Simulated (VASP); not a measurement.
Si2WC3, 6 atoms in the cell. Symmetry: P-6m2, No. 187, hexagonal system. The conventional cell has a = 3.117 Å, b = 3.117 Å, c = 8.790 Å, α = 90.00°, β = 90.00°, γ = 120.00°. Within 2.6 Å of Si (site symmetry 3m) lie 4 C at 1.94 to 2.10 Å and 1 Si at 2.14 Å. W (site symmetry -6m2) has 6 C at 2.27 Å and 6 W at 3.12 Å within 3.2 Å. Within 2.6 Å of C (site symmetry 3m) lie 1 Si at 1.94 Å and 3 W at 2.27 Å. Within 2.8 Å of C (site symmetry -6m2) lie 6 Si at 2.10 Å. 

* Program: VASP 6.6.1
* Task: relaxation of cell and atoms
* Functional: PBE
* Potentials or basis: VASP PAW PBE potentials, release 64 (Si, W_sv, C)
* Cutoff: 600 eV
* k mesh: 6 × 6 × 2
* Occupations: gaussian, width 0.2 eV
* Spin: no spin polarisation
* Dipole correction: no
* Further INCAR settings: ALGO = Normal; EDIFF = 1e-07; IBRION = 2; EDIFFG = -0.08; NSW = 36; ISIF = 3

Potentials or basis: VASP PAW PBE potentials, release 64 (Si, W_sv, C).

Launch:

```bash
$ cat potpaw_PBE.64/Si/POTCAR potpaw_PBE.64/W_sv/POTCAR potpaw_PBE.64/C/POTCAR > POTCAR
$ mpirun -np 1 vasp_std > vasp.out
```

Hardware: 1 thread of Intel(R) Xeon(R) Processor (Emerald Rapids) (shared host).

Question: Estimate the wall time of this run.

Answer: Run time: 11 min on 1 thread of Intel(R) Xeon(R) Processor (Emerald Rapids), on a shared host, peak memory 0.24 GiB. Counts: scf iterations 118, k points 14, ion steps 12.
